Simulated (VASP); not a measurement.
A run of VASP 6.6.1:

INCAR

```
SYSTEM = Ta
PREC = Accurate
ENCUT = 520
EDIFF = 1E-8
ISMEAR = -1
SIGMA = 0.03
LREAL = .False.
LASPH = .True.
NELM = 80
ALGO = Normal
ISIF = 2
LWAVE = .False.
LCHARG = .False.
GGA = PE
LEFG = .True.
NBANDS = 18
```

The input KPOINTS:

```
Automatic mesh
0
Gamma
  9 9 9
  0 0 0
```

POSCAR

```
Ta
1.0
    0.0000000000      3.0276405223      3.0276405223
    3.0276405223      0.0000000000      3.0276405223
    3.0276405223      3.0276405223      0.0000000000
Ta
2
Direct
    0.0000000000      0.0000000000      0.0000000000
    0.2500000000      0.2500000000      0.2500000000
```

Potentials or basis: VASP PAW PBE potentials, release 64 (Ta_pv).

Run with:

```bash
$ cat potpaw_PBE.64/Ta_pv/POTCAR > POTCAR
$ mpirun -np 1 vasp_std > vasp.out
```

Hardware: 1 thread of Intel Xeon 8259CL, on a shared host.

How long does it take, and how much memory?

Run time: 43 s on 1 thread of Intel Xeon 8259CL (shared host), peak memory 0.18 GiB. Counts: scf iterations 15, k points 35.
